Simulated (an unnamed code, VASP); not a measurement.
Cu2O: VASP beside the unnamed code

POSCAR

```
Cu2O
1.0
    4.2600000000      0.0000000000      0.0000000000
    0.0000000000      4.2600000000      0.0000000000
    0.0000000000      0.0000000000      4.2600000000
Cu O
4 2
Direct
    0.7500000000      0.2500000000      0.7500000000
    0.7500000000      0.7500000000      0.2500000000
    0.2500000000      0.7500000000      0.7500000000
    0.2500000000      0.2500000000      0.2500000000
    0.5000000000      0.5000000000      0.5000000000
    0.0000000000      0.0000000000      0.0000000000
```

INCAR.step1

```
  PREC = Accurate
  ENCUT = 660
  ISMEAR = -1
  SIGMA = 0.05
  LREAL = F
  LASPH = T
  NELM = 120
  NBANDS = 37
  GGA = PE
  ALGO = Normal
  EDIFF = 1E-5
  LWAVE = T
  LCHARG = F
  GGA_COMPAT = F
```

The input INCAR.step2:

```
  PREC = Accurate
  ENCUT = 660
  EDIFF = 1E-6
  ISMEAR = -1
  SIGMA = 0.05
  LREAL = F
  LASPH = T
  NELM = 120
  ALGO = Normal
  ISIF = 2
  LWAVE = F
  LCHARG = T
  METAGGA = R2SCAN
  LMIXTAU = T
  LUSE_VDW = T
  IVDW_NL = 2
  BPARAM = 11.95
  CPARAM = 0.0093
  LELF = T
  LVHAR = T
  NBANDS = 37
  ISTART = 1
  GGA_COMPAT = F
```

Contents of KPOINTS:

```
regular mesh
0
Gamma
  6 6 6
```

Contents of input.yaml:

```yaml
crystal:
  lattice:
    - [4.26, 0.0, 0.0]
    - [0.0, 4.26, 0.0]
    - [0.0, 0.0, 4.26]
  atoms:
    - { symbol: Cu, position: [0.75, 0.25, 0.75] }
    - { symbol: Cu, position: [0.75, 0.75, 0.25] }
    - { symbol: Cu, position: [0.25, 0.75, 0.75] }
    - { symbol: Cu, position: [0.25, 0.25, 0.25] }
    - { symbol: O, position: [0.5, 0.5, 0.5] }
    - { symbol: O, position: [0.0, 0.0, 0.0] }
hamiltonian:
  xc: r2scan
  pseudopotentials: { kind: paw }
  dispersion: rvv10
kpoints:
  mp_grid: { grid: [6, 6, 6] }
scf:
  occupations: { method: fermi_dirac, width: 0.05 }
output:
  forces: true
  stress: true
  eigenvalues: true
```

Alike in both runs: task single point; functional r2SCAN; dispersion rVV10; k mesh 6 × 6 × 6; occupations fermi-dirac, width 0.05 eV; no spin polarisation.

|  | VASP | unnamed code |
| --- | --- | --- |
| version | VASP 6.6.1 | unnamed code |
| potentials or method | VASP PAW PBE potentials, release 64 (Cu, O) | unnamed-code PAW |
| plane-wave cutoff (eV) | 660 | 500 |
| valence electrons in the cell | 56 | 88 |

VASP gave:

- gap on the k mesh at the Fermi level (eV): 0.75
- least direct gap on the mesh (eV): 0.75
- pressure (GPa): -1.8

Q: Estimate the unnamed code's values.

A: gap on the k mesh at the Fermi level (eV): 0.76; least direct gap on the mesh (eV): 0.76; pressure (GPa): -2.7.

VASP's potentials were made for PBE, not for r2SCAN. VASP's potentials hold 56 valence electrons a cell and the unnamed code's 88, so a difference there can come from the potentials and not from the codes.

Run times:

|  | VASP | unnamed code |
| --- | --- | --- |
| wall time | not given | 8.1 s |
| run on | 1 core | 2 threads |
| processor | AMD EPYC 7R13 | Arm Neoverse V1 |
| launch command | `mpirun -np 1 vasp_std > vasp.out` | `dft run input.yaml --threads 2 --pin off --max-ram 5120MiB --backend cpu --events-out ev --progress --plain --runs-dir out` |

Each run was timed once on a shared host, so it is rough. A run may also have computed things that aren't shown. The unnamed code was a development build. These times show the scale of the cost.
